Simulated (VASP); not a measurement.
Here is a VASP 6.6.1 calculation.

Contents of INCAR:

```
SYSTEM = Ca
PREC = Accurate
ENCUT = 520
EDIFF = 1E-8
ISMEAR = -1
SIGMA = 0.03
LREAL = .FALSE.
LASPH = .TRUE.
NELM = 60
ALGO = Normal
ISIF = 2
LWAVE = .FALSE.
LCHARG = .FALSE.
GGA = PE
LEFG = .TRUE.
NBANDS = 11
```

File KPOINTS:

```
regular mesh
0
G
  11 11 11
  0 0 0
```

The input POSCAR:

```
Ca
1.0
    0.0000000000      2.7062294996      2.7062294996
    2.7062294996      0.0000000000      2.7062294996
    2.7062294996      2.7062294996      0.0000000000
Ca
1
Direct
    0.0000000000      0.0000000000      0.0000000000
```

Potentials or basis: VASP PAW PBE potentials, release 64 (Ca_sv).

Launch:

```console
$ cat potpaw_PBE.64/Ca_sv/POTCAR > POTCAR
$ mpirun -np 1 vasp_std > vasp.out
```

Estimate the pressure.

1.2 GPa.

What does it give for the band gap on the k mesh?

Zero (band 5 reaches 2.33 eV, above the bottom of band 6 at 2.14 eV).

Caveat: without QUAD_EFG the Cq values of the log hold for a quadrupole moment of 1 mb, not for the nuclei.

Run time: the VASP run behind this took 18 s of wall time on one MPI rank of Intel Xeon Platinum 8259CL (Skylake/Cascade Lake). The host was shared, so the time is rough.
